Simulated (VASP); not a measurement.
# C (Fd-3m) in VASP: further runs

The runs below take C through electric field gradients, with PBE, PBEsol.

Everything below comes from runs of VASP 6.6.1. Logs are shortened: lines on timing, memory, paths and dates and some standing lists are left out, and cuts for length are marked.

**1. The cell of the first run**

The structure is cubic, space group Fd-3m (No. 227). Conventional cell: a = 3.572 Å, b = 3.572 Å, c = 3.572 Å, α = 90.00°, β = 90.00°, γ = 90.00°. Within 2.1 Å of C (site symmetry -43m) lie 4 C at 1.55 Å.

**2. Electric field gradients, PBE**

INCAR

```
SYSTEM = C
PREC     = Accurate       ! precision mode
ENCUT    = 520            ! plane-wave cutoff, eV
EDIFF    = 1E-8           ! SCF threshold, eV
ISMEAR   = -1             ! smearing method
SIGMA    = 0.05           ! smearing width, eV
LREAL    = .FALSE.        ! projectors in reciprocal space
LASPH    = .TRUE.         ! aspherical terms in the spheres
NELM     = 100            ! most SCF steps
ALGO     = Normal         ! electronic algorithm
ISIF     = 2              ! what is computed and relaxed
LWAVE    = .FALSE.        ! write WAVECAR
LCHARG   = .FALSE.        ! write CHGCAR
GGA      = PE             ! functional
LEFG     = .TRUE.       
NBANDS   = 11             ! bands
```

KPOINTS

```
Automatic mesh
0
G
  13 13 13
  0 0 0
```

POSCAR

```
C
1.0
    0.0000000000      1.7857835701      1.7857835701
    1.7857835701      0.0000000000      1.7857835701
    1.7857835701      1.7857835701      0.0000000000
C
2
Direct
    0.0000000000      0.0000000000      0.0000000000
    0.2500000000      0.2500000000      0.2500000000
```

Potentials or basis: VASP PAW PBE potentials, release 64 (C).

On the command line:

```
> cat potpaw_PBE.64/C/POTCAR > POTCAR
> mpirun -np 1 vasp_std > vasp.out
```

OUTCAR:

```text
SYSTEM = C
   PREC = Accurate
   ENCUT = 520
   EDIFF = 1E-8
   ISMEAR = -1
   LREAL = .FALSE.
   LASPH = .TRUE.
   NELM = 100
   ISIF = 2
   GGA = PE

 ion  position               nearest neighbor table
   1  0.000  0.000  0.000-   2 1.55   2 1.55   2 1.55   2 1.55
   2  0.250  0.250  0.250-   1 1.55   1 1.55   1 1.55   1 1.55

  LATTYP: Found a face centered cubic cell.
 ALAT       =     3.5715671402

  Lattice vectors:

 A1 = (   0.0000000000,   1.7857835701,   1.7857835701)
 A2 = (   1.7857835701,   0.0000000000,   1.7857835701)
 A3 = (   1.7857835701,   1.7857835701,   0.0000000000)

Analysis of symmetry for initial positions (statically):
=====================================================================
 Subroutine PRICEL returns:
 Original cell was already a primitive cell.

 Routine SETGRP: Setting up the symmetry group for a
 face centered cubic supercell.

 Subroutine GETGRP returns: Found 48 space group operations
 (whereof 24 operations were pure point group operations)
 out of a pool of 48 trial point group operations.

The static configuration has the point symmetry T_d .
 The point group associated with its full space group is O_h .

Analysis of symmetry for dynamics (positions and initial velocities):
=====================================================================
 Subroutine PRICEL returns:
 Original cell was already a primitive cell.

 Routine SETGRP: Setting up the symmetry group for a
 face centered cubic supercell.

 Subroutine GETGRP returns: Found 48 space group operations
 (whereof 24 operations were pure point group operations)
 out of a pool of 48 trial point group operations.

The dynamic configuration has the point symmetry T_d .
 The point group associated with its full space group is O_h .

 Subroutine INISYM returns: Found 48 space group operations
 (whereof 24 operations are pure point group operations),
 and found     1 'primitive' translations

----------------------------------------------------------------------------------------

                                     Primitive cell

  volume of cell :      11.3898

  direct lattice vectors                    reciprocal lattice vectors
     0.000000000  1.785783570  1.785783570    -0.279989137  0.279989137  0.279989137
     1.785783570  0.000000000  1.785783570     0.279989137 -0.279989137  0.279989137
     1.785783570  1.785783570  0.000000000     0.279989137  0.279989137 -0.279989137

  length of vectors
     2.525479344  2.525479344  2.525479344     0.484955410  0.484955410  0.484955410

  position of ions in fractional coordinates (direct lattice)
     0.000000000  0.000000000  0.000000000
     0.250000000  0.250000000  0.250000000

  ion indices of the primitive-cell ions
   primitive index   ion index
                 1           1
                 2           2

----------------------------------------------------------------------------------------

 KPOINTS: Automatic mesh

Automatic generation of k-mesh.
 Grid dimensions read from file:
 generate k-points for:   13   13   13

 Generating k-lattice:

  Cartesian coordinates                     Fractional coordinates (reciprocal lattice)
    -0.021537626  0.021537626  0.021537626     0.076923077  0.000000000  0.000000000
     0.021537626 -0.021537626  0.021537626     0.000000000  0.076923077  0.000000000
     0.021537626  0.021537626 -0.021537626     0.000000000  0.000000000  0.076923077

  Length of vectors
     0.037304262  0.037304262  0.037304262

  Shift w.r.t. Gamma in fractional coordinates (k-lattice)
     0.000000000  0.000000000  0.000000000

 Subroutine IBZKPT returns following result:
 ===========================================

 Found     84 irreducible k-points:

 Following reciprocal coordinates:
            Coordinates               Weight
  0.000000  0.000000  0.000000      1.000000
  0.076923  0.000000  0.000000      8.000000
  0.153846  0.000000  0.000000      8.000000
  0.230769  0.000000  0.000000      8.000000
  0.307692  0.000000  0.000000      8.000000
  0.384615  0.000000  0.000000      8.000000
[... 16 lines left out ...]
  0.384615  0.153846  0.000000     24.000000
  0.461538  0.153846  0.000000     24.000000
 [... further k-points ...]
   k-points           NKPTS =     84   k-points in BZ     NKDIM =     84   number of bands    NBANDS=     11
   number of dos      NEDOS =    301   number of ions     NIONS =      2
   total plane-waves  NPLWV =   8000
   dimension x,y,z NGX =    20 NGY =   20 NGZ =   20
   dimension x,y,z NGXF=    40 NGYF=   40 NGZF=   40
   ions per type =               2
   NGX,Y,Z   is equivalent  to a cutoff of  13.17, 13.17, 13.17 a.u.
   NGXF,Y,Z  is equivalent  to a cutoff of  26.33, 26.33, 26.33 a.u.
 SYSTEM =  C
   PREC   = accura    normal or accurate (medium, high low for compatibility)
   ISTART =      0    job   : 0-new  1-cont  2-samecut
   ICHARG =      2    charge: 1-file 2-atom 10-const
   ISPIN  =      1    spin polarized calculation?
   LNONCOLLINEAR =      F non collinear calculations
   LSORBIT =      F    spin-orbit coupling
   LASPH  =      T    aspherical Exc in radial PAW
   ENCUT  =  520.0 eV  38.22 Ry    6.18 a.u.   4.70  4.70  4.70*2*pi/ulx,y,z
   NELM   =    100;   NELMIN=  2; NELMDL= -5     # of ELM steps
   EDIFF  = 0.1E-07   stopping-criterion for ELM
   LREAL  =      F    real-space projection
   EDIFFG = 0.1E-06   stopping-criterion for IOM
   NSW    =      0    number of steps for IOM
   IBRION =     -1    ionic relax: 0-MD 1-quasi-New 2-CG
   NFREE  =      0    steps in history (QN), initial steepest desc. (CG)
   ISIF   =      2    stress and relaxation
   ISYM   =      2    0-nonsym 1-usesym 2-fastsym
   POTIM  = 0.5000    time-step for ionic-motion
   TEBEG  =    0.0;   TEEND  =   0.0 temperature during run
   PSTRESS=    0.0 pullay stress
   NELECT =       8.0000    total number of electrons
   NUPDOWN=      -1.0000    fix difference up-down
   EMIN   =  10.00;   EMAX   =-10.00  energy-range for DOS
   EFERMI =   0.00;   METHOD = LEGACY
   ISMEAR =    -1;   SIGMA  =   0.05  broadening in eV -4-tet -1-fermi 0-gaus
   EFERMI_NEDOS =   21; number of points for ismear=-14 and -15
   IALGO  =     38    algorithm
   IMIX   =      4    mixing-type and parameters
     AMIX     =   0.40;   BMIX     =  1.00
     AMIX_MAG =   1.60;   BMIX_MAG =  1.00
  volume/ion in A,a.u.               =       5.69        38.43
  Fermi-wavevector in a.u.,A,eV,Ry     =   1.455233  2.749992 28.813118  2.117704
  Thomas-Fermi vector in A             =   2.572292
   LORBIT       =      0    0 simple, 1 ext, 2 COOP (PROOUT), +10 PAW based schemes
   GGA     = PE    functional components
   LHFCALC =     F    Hartree Fock is set to
   AEXX    =    0.0000 exact exchange contribution
   IVDW    =     0    specifies the selected vdW correction
   LEPSILON=     F    determine dielectric tensor
   LRPA    =     F    only Hartree local field effects (RPA)
 non-spin polarized calculation
  energy-cutoff  :      520.00
  volume of cell :       11.39
 maximum number of plane-waves:       331
   NGX =  9   NGY =  9   NGZ =  9

 number of electron       7.9999999 magnetization

 Free energy of the ion-electron system (eV)
  ---------------------------------------------------
  ext. energy  EPLUGINS =         0.00000000
  ---------------------------------------------------
  free energy    TOTEN  =       -18.18578371 eV

  energy without entropy =      -18.18578371  energy(sigma->0) =      -18.18578371

 E-fermi :  10.6323     XC(G=0): -13.2305

 val. band max:        9.6712941382   @ k =   0.0000   0.0000   0.0000
 cond. band min:      13.8045517508   @ k =   0.3846   0.3846   0.0000
 fundamental gap:      4.1332576126
 Fermi energy:        10.6323076558

 k-point     1 :       0.0000    0.0000    0.0000
  band No.  band energies     occupation
      1     -11.7514      2.00000
      2       9.6713      2.00000
      3       9.6713      2.00000
      4       9.6713      2.00000
      5      15.2502      0.00000
      6      15.2502      0.00000
      7      15.2502      0.00000
      8      22.9105      0.00000
      9      28.9136      0.00000
     10      36.1613      0.00000
     11      36.1613      0.00000
[... 309 lines left out ...]
 k-point    24 :       0.4615    0.1538    0.0000
  band No.  band energies     occupation
      1      -6.7540      2.00000
      2      -1.5331      2.00000
      3       5.2531      2.00000
      4       5.7848      2.00000
      5      16.7386      0.00000
      6      20.2281      0.00000
      7      20.5137      0.00000
      8      23.5511      0.00000
      9      30.2299      0.00000
     10      32.8844      0.00000
     11      36.6846      0.00000

 [... further k-points ...]
[... 5 lines left out ...]
  --------------------------------------------------------------------------------------
  -------------------------------------------------------------------------------------
  Total        0.0477312      0.0477312      0.0477312     -0.0000000     -0.0000000     -0.0000000
  in kB        6.7142299      6.7142299      6.7142299     -0.0000000     -0.0000000     -0.0000000
  external PRESSURE =       6.7142299 kB  Pullay stress =       0.0000000 kB

 VOLUME and BASIS-vectors are now :
 -----------------------------------------------------------------------------
  energy-cutoff  :      520.00
  volume of cell :       11.39
      direct lattice vectors                 reciprocal lattice vectors
     0.000000000  1.785783570  1.785783570    -0.279989137  0.279989137  0.279989137
     1.785783570  0.000000000  1.785783570     0.279989137 -0.279989137  0.279989137
     1.785783570  1.785783570  0.000000000     0.279989137  0.279989137 -0.279989137

 POSITION                                       TOTAL-FORCE (eV/Angst)
 -----------------------------------------------------------------------------------
      0.00000      0.00000      0.00000        -0.000000     -0.000000     -0.000000
      0.89289      0.89289      0.89289         0.000000      0.000000      0.000000
 -----------------------------------------------------------------------------------
    total drift:                                0.000000      0.000000      0.000000

  FREE ENERGIE OF THE ION-ELECTRON SYSTEM (eV)
  ---------------------------------------------------
  free  energy   TOTEN  =       -18.1857837080 eV

  energy  without entropy=      -18.1857837079  energy(sigma->0) =      -18.18578371

 Electric field gradients (V/A^2)
---------------------------------------------------------------------
 ion       V_xx      V_yy      V_zz      V_xy      V_xz      V_yz
---------------------------------------------------------------------
   1      -0.000     0.000     0.000    -0.000    -0.000    -0.000
   2      -0.000     0.000     0.000    -0.000    -0.000    -0.000
---------------------------------------------------------------------

 Electric field gradients after diagonalization (V/A^2)
 (convention: |V_zz| > |V_xx| > |V_yy|)
----------------------------------------------------------------------
 ion       V_xx      V_yy      V_zz     asymmetry (V_yy - V_xx)/ V_zz
----------------------------------------------------------------------
   1       0.000     0.000    -0.000       0.000
   2       0.000     0.000    -0.000       0.000
----------------------------------------------------------------------

           NMR quadrupolar parameters

 Cq : quadrupolar parameter    Cq=e*Q*V_zz/h
 eta: asymmetry parameters     (V_yy - V_xx)/ V_zz
 Q  : nuclear electric quadrupole moment in mb (millibarn)
----------------------------------------------------------------------
 ion       Cq(MHz)       eta       Q (mb)
----------------------------------------------------------------------
   1      -0.000       0.000       1.000
   2      -0.000       0.000       1.000
----------------------------------------------------------------------
```

Run time: 7.7 s. Hardware: 1 thread of Intel Xeon 6975P-C, shared host; peak memory 0.12 GiB.

What came out:

| Property | Result |
| --- | --- |
| Free energy | -18.1858 eV |
| Pressure | 0.7 GPa |
| Band gap on the k mesh | 4.13 eV, indirect (least direct gap 5.58 eV) |

Caveat: without QUAD_EFG the Cq values of the log hold for a quadrupole moment of 1 mb, not for the nuclei.

(Continued in part 2 of 3.)
